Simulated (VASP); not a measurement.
# BN (P6_3/mmc) in VASP: vibrations by perturbation theory with PBE

Aim: the vibrations by perturbation theory of BN with PBE.

Program: VASP 6.6.1. These are calculated values, not measurements. Logs are shortened: lines on timing, memory, paths and dates and some standing lists are left out, and cuts for length are marked.

## Step 1: The cell of the first run

It takes space group P6_3/mmc (No. 194, hexagonal). The conventional cell has a = 2.504 Å, b = 2.504 Å, c = 6.661 Å, α = 90.00°, β = 90.00°, γ = 120.00°. B (site symmetry -6m2) has 3 N at 1.45 Å within 1.9 Å. N (site symmetry -6m2) has 3 B at 1.45 Å within 1.9 Å.

## Step 2: Vibrations by perturbation theory, PBE

Input file INCAR:

```
  PREC = Accurate
  ENCUT = 520
  EDIFF = 1E-8
  ISMEAR = 0
  SIGMA = 0.01
  LREAL = False
  LASPH = True
  NELM = 80
  ALGO = Normal
  ISIF = 2
  LWAVE = False
  LCHARG = False
  GGA = PE
  IBRION = 8
  NSW = 1
  LEPSILON = True
```

Input file KPOINTS:

```
Automatic mesh
0
Gamma
  12 12 4
```

Input file POSCAR:

```
BN
1.0
    2.5039900000      0.0000000000      0.0000000000
   -1.2519950000      2.1685189508      0.0000000000
    0.0000000000      0.0000000000      6.6612000000
B N
2 2
Direct
    0.3333333333      0.6666666667      0.2500000000
    0.6666666667      0.3333333333      0.7500000000
    0.3333333333      0.6666666667      0.7500000000
    0.6666666667      0.3333333333      0.2500000000
```

Potentials or basis: VASP PAW PBE potentials, release 64 (B, N).

On the command line:

```bash
> cat potpaw_PBE.64/B/POTCAR potpaw_PBE.64/N/POTCAR > POTCAR
> mpirun -np 1 vasp_std > vasp.out
```

OUTCAR:

```text
PREC = Accurate
   ENCUT = 520
   EDIFF = 1E-8
   ISMEAR = 0
   LREAL = False
   LASPH = True
   NELM = 80
   ISIF = 2
   GGA = PE
   IBRION = 8
   NSW = 1
   LEPSILON = True

 ion  position               nearest neighbor table
   1  0.333  0.667  0.250-   4 1.45   4 1.45   4 1.45
   2  0.667  0.333  0.750-   3 1.45   3 1.45   3 1.45
   3  0.333  0.667  0.750-   2 1.45   2 1.45   2 1.45
   4  0.667  0.333  0.250-   1 1.45   1 1.45   1 1.45

  LATTYP: Found a hexagonal cell.
 ALAT       =     2.5039900000
 C/A-ratio  =     2.6602342661

  Lattice vectors:

 A1 = (   2.5039900000,   0.0000000000,   0.0000000000)
 A2 = (  -1.2519950000,   2.1685189508,   0.0000000000)
 A3 = (   0.0000000000,   0.0000000000,   6.6612000000)

Analysis of symmetry for initial positions (statically):
=====================================================================
 Subroutine PRICEL returns:
 Original cell was already a primitive cell.

 Routine SETGRP: Setting up the symmetry group for a
 hexagonal supercell.

 Subroutine GETGRP returns: Found 24 space group operations
 (whereof 12 operations were pure point group operations)
 out of a pool of 24 trial point group operations.

The static configuration has the point symmetry D_3d.
 The point group associated with its full space group is D_6h.

Analysis of symmetry for dynamics (positions and initial velocities):
=====================================================================
 Subroutine PRICEL returns:
 Original cell was already a primitive cell.

 Routine SETGRP: Setting up the symmetry group for a
 hexagonal supercell.

 Subroutine GETGRP returns: Found 24 space group operations
 (whereof 12 operations were pure point group operations)
 out of a pool of 24 trial point group operations.

The dynamic configuration has the point symmetry D_3d.
 The point group associated with its full space group is D_6h.

 Subroutine INISYM returns: Found 24 space group operations
 (whereof 12 operations are pure point group operations),
 and found     1 'primitive' translations

----------------------------------------------------------------------------------------

                                     Primitive cell

  volume of cell :      36.1700

  direct lattice vectors                    reciprocal lattice vectors
     2.503990000  0.000000000  0.000000000     0.399362617  0.230572115  0.000000000
    -1.251995000  2.168518951  0.000000000     0.000000000  0.461144229  0.000000000
     0.000000000  0.000000000  6.661200000     0.000000000  0.000000000  0.150123101

  length of vectors
     2.503990000  2.503990000  6.661200000     0.461144229  0.461144229  0.150123101

  position of ions in fractional coordinates (direct lattice)
     0.333333333  0.666666667  0.250000000
     0.666666667  0.333333333  0.750000000
     0.333333333  0.666666667  0.750000000
     0.666666667  0.333333333  0.250000000

  ion indices of the primitive-cell ions
   primitive index   ion index
                 1           1
                 2           2
                 3           3
                 4           4

----------------------------------------------------------------------------------------

 KPOINTS: Automatic mesh

Automatic generation of k-mesh.
 Grid dimensions read from file:
 generate k-points for:   12   12    4

 Generating k-lattice:

  Cartesian coordinates                     Fractional coordinates (reciprocal lattice)
     0.033280218  0.019214343  0.000000000     0.083333333  0.000000000  0.000000000
     0.000000000  0.038428686  0.000000000     0.000000000  0.083333333  0.000000000
     0.000000000  0.000000000  0.037530775     0.000000000  0.000000000  0.250000000

  Length of vectors
     0.038428686  0.038428686  0.037530775

[... 507 lines left out ...]
  free energy    TOTEN  =        -0.39931187 eV

  energy without entropy =       -0.39931187

------------------------ aborting loop because EDIFF is reached ----------------------------------------

--------------------------------------- Ionic step        2  -------------------------------------------

------------------------ aborting loop because EDIFF is reached ----------------------------------------

--------------------------------------- Ionic step        3  -------------------------------------------

------------------------ aborting loop because EDIFF is reached ----------------------------------------

 PIEZOELECTRIC TENSOR FIELD DIRECTION 3  (e Angst)
 -----------------------------------------------------------------------------
    -0.00022  0.00000  0.00000           ( -0.00000  0.00000  0.00000)
    -0.00000 -0.00022 -0.00000           ( -0.00000 -0.00000  0.00000)
     0.00000 -0.00000  0.00019           (  0.00000  0.00000 -0.00000)

 PIEZOELECTRIC TENSOR FIELD DIRECTION 3  (C/m^2)
 -----------------------------------------------------------------------------
    -0.00010  0.00000  0.00000
    -0.00000 -0.00010 -0.00000
     0.00000 -0.00000  0.00008

[... ionic steps 4 to 9 ...]

--------------------------------------- Ionic step       10  -------------------------------------------

------------------------ aborting loop because EDIFF is reached ----------------------------------------

[... ionic steps 11 to 11 ...]

--------------------------------------- Ionic step       12  -------------------------------------------

 Free energy of the ion-electron system (eV)
  ---------------------------------------------------
  ---------------------------------------------------
  free energy    TOTEN  =        -0.26993963 eV

  energy without entropy =       -0.26993963

------------------------ aborting loop because EDIFF is reached ----------------------------------------

 INTERNAL STRAIN TENSOR  FOR ION    3  DIRECTION 3   (eV/Angst):
 -----------------------------------------------------------------------------
     0.00189  0.00000  0.00000
     0.00000  0.00189  0.00000
     0.00000  0.00000 -0.00197

 MACROSCOPIC STATIC DIELECTRIC TENSOR (including local field effects in DFT)
 ------------------------------------------------------
           4.741590     0.000000     0.000000
          -0.000000     4.741590     0.000000
           0.000000    -0.000000     2.676725
 ------------------------------------------------------

 PIEZOELECTRIC TENSOR (including local field effects)  for field in x, y, z        (e  Angst)
          XX          YY          ZZ          XY          YZ          ZX
  --------------------------------------------------------------------------------
  x     0.00000     0.00000     0.00000     0.00000     0.00000     0.00000
  y     0.00000     0.00000     0.00000     0.00000     0.00000     0.00000
  z     0.00000     0.00000     0.00000     0.00000     0.00000     0.00000

 PIEZOELECTRIC TENSOR (including local field effects)  for field in x, y, z        (C/m^2)
          XX          YY          ZZ          XY          YZ          ZX
  --------------------------------------------------------------------------------
  x     0.00000     0.00000     0.00000     0.00000     0.00000     0.00000
  y     0.00000     0.00000     0.00000     0.00000     0.00000     0.00000
  z     0.00000     0.00000     0.00000     0.00000     0.00000     0.00000

 BORN EFFECTIVE CHARGES (including local field effects) (in |e|, cummulative output)
 ---------------------------------------------------------------------------------
 ion    1
    1     2.71168     0.00000     0.00000
    2     0.00000     2.71168     0.00000
    3     0.00000     0.00000     0.74057
 ion    2
    1     2.71168     0.00000     0.00000
    2     0.00000     2.71168     0.00000
    3     0.00000     0.00000     0.74057
 ion    3
    1    -2.71168     0.00000     0.00000
    2     0.00000    -2.71168     0.00000
    3     0.00000     0.00000    -0.74057
 ion    4
    1    -2.71168     0.00000     0.00000
    2     0.00000    -2.71168     0.00000
    3     0.00000     0.00000    -0.74057

 INTERNAL STRAIN TENSOR FOR ION    4 for displacements in x,y,z  (eV/Angst):
          X           Y           Z          XY          YZ          ZX
  --------------------------------------------------------------------------------
  x     0.00000     0.00000     0.00000    12.55260     0.00000     0.00000
  y    12.55260   -12.55260     0.00000     0.00000     0.00000     0.00000
  z    -0.00000     0.00000    -0.00000     0.00000     0.00000     0.00000

 SECOND DERIVATIVES (NOT SYMMETRIZED)
 ------------------------------------
               1X          1Y          1Z          2X          2Y          2Z          3X          3Y          3Z          4X          4Y          4Z
  1X   -41.334099    0.000000    0.000000    0.002544   -0.000000    0.000000    0.013375    0.000000    0.000000   41.318180    0.000000    0.000000
  1Y    -0.000000  -41.334099    0.000000    0.000000    0.002544    0.000000    0.000000    0.013375    0.000000    0.000000   41.318180    0.000000
  1Z     0.000000    0.000000  -13.413558   -0.000000    0.000000    0.947065    0.000000    0.000000   -0.736689    0.000000    0.000000   13.203182
  2X     0.002544   -0.000000    0.000000  -41.334099    0.000000    0.000000   41.318180    0.000000    0.000000    0.013375    0.000000    0.000000
  2Y     0.000000    0.002544    0.000000   -0.000000  -41.334099    0.000000    0.000000   41.318180    0.000000    0.000000    0.013375    0.000000
  2Z    -0.000000    0.000000    0.947065    0.000000    0.000000  -13.413558    0.000000    0.000000   13.203182    0.000000    0.000000   -0.736689
  3X     0.012765    0.000000    0.000000   41.321238    0.000000    0.000000  -41.385215    0.000000    0.000000    0.051212    0.000000    0.000000
  3Y     0.000000    0.012765    0.000000    0.000000   41.321238    0.000000    0.000000  -41.385215    0.000000   -0.000000    0.051212    0.000000
  3Z     0.000000   -0.000000   -0.727058   -0.000000    0.000000   13.193025    0.000000    0.000000  -13.629957    0.000000    0.000000    1.163989
  4X    41.321238    0.000000    0.000000    0.012765    0.000000    0.000000    0.051212    0.000000    0.000000  -41.385215    0.000000    0.000000
  4Y     0.000000   41.321238    0.000000    0.000000    0.012765    0.000000   -0.000000    0.051212    0.000000    0.000000  -41.385215    0.000000
  4Z    -0.000000    0.000000   13.193025    0.000000   -0.000000   -0.727058    0.000000    0.000000    1.163989    0.000000    0.000000  -13.629957

 Eigenvectors and eigenvalues of the dynamical matrix
 ----------------------------------------------------

   1 f  =   40.696664 THz   255.704683 2PiTHz 1357.494598 cm-1   168.307804 meV
             X         Y         Z           dx          dy          dz
     -0.000000  1.445679  1.665300    -0.530948   -0.000006    0.000000
      1.251995  0.722840  4.995900     0.530948    0.000006   -0.000000
     -0.000000  1.445679  4.995900    -0.467006   -0.000005    0.000000
      1.251995  0.722840  1.665300     0.467006    0.000005    0.000000
[... 71 lines left out ...]
  12 f/i=    0.000597 THz     0.003754 2PiTHz    0.019928 cm-1     0.002471 meV
             X         Y         Z           dx          dy          dz
     -0.000000  1.445679  1.665300     0.464630    0.044553    0.000000
      1.251995  0.722840  4.995900     0.464630    0.044553    0.000000
     -0.000000  1.445679  4.995900     0.528738    0.050700    0.000000
      1.251995  0.722840  1.665300     0.528738    0.050700    0.000000

--------------------------------------------------------------------------------------------------------

 MACROSCOPIC STATIC DIELECTRIC TENSOR IONIC CONTRIBUTION
 ------------------------------------------------------
           1.780047    -0.000000     0.000000
           0.000000     1.780047    -0.000000
           0.000000    -0.000000     0.440197
 ------------------------------------------------------

 ELASTIC MODULI CONTR FROM IONIC RELAXATION (kBar)
 Direction    XX          YY          ZZ          XY          YZ          ZX
 --------------------------------------------------------------------------------
 XX        -413.1147    413.1147     -0.0000     -0.0000     -0.0000      0.0000
 YY         413.1147   -413.1147      0.0000      0.0000      0.0000      0.0000
 ZZ          -0.0000      0.0000     -0.0000     -0.0000      0.0000      0.0000
 XY          -0.0000      0.0000     -0.0000   -413.1147     -0.0000      0.0000
 YZ          -0.0000      0.0000      0.0000     -0.0000     -0.0000      0.0000
 ZX           0.0000      0.0000      0.0000      0.0000      0.0000      0.0000
 --------------------------------------------------------------------------------

 PIEZOELECTRIC TENSOR IONIC CONTR  for field in x, y, z        (C/m^2)
          XX          YY          ZZ          XY          YZ          ZX
  --------------------------------------------------------------------------------
  x    -0.00000     0.00000    -0.00000     0.00000    -0.00000     0.00000
  y     0.00000    -0.00000     0.00000    -0.00000    -0.00000     0.00000
  z     0.00000    -0.00000    -0.00000    -0.00000    -0.00000     0.00000
```

Wall time 11 min (1 thread of Intel Xeon 8481C, shared host); peak memory 0.36 GiB.

What came out:

```yaml
Electronic_dielectric_tensor_diagonal: 4.74, 4.74, 2.68
Born_charges_mean_of_the_diagonal: B +2.05; N -2.05 e
Highest_phonon_frequency_at_Γ_LO-TO_splitting_left_out: 1357 cm⁻¹
```

Phonon frequencies in cm⁻¹ (negative: imaginary):
```
              q point                                  frequencies
(0.000, 0.000, 0.000)  0 0 0 42 42 119 745 796 1357 1357 1357 1357
```

Electronic dielectric tensor:
```
4.74 0.00 0.00
0.00 4.74 0.00
0.00 0.00 2.68
```

Born effective charge tensors (e):
atom 1, B
```
2.71 0.00 0.00
0.00 2.71 0.00
0.00 0.00 0.74
```
atom 2, B
```
2.71 0.00 0.00
0.00 2.71 0.00
0.00 0.00 0.74
```
atom 3, N
```
-2.71  0.00  0.00
 0.00 -2.71  0.00
 0.00  0.00 -0.74
```
atom 4, N
```
-2.71  0.00  0.00
 0.00 -2.71  0.00
 0.00  0.00 -0.74
```

Caveat: the cell stands under pressure or tension, which shifts response properties.
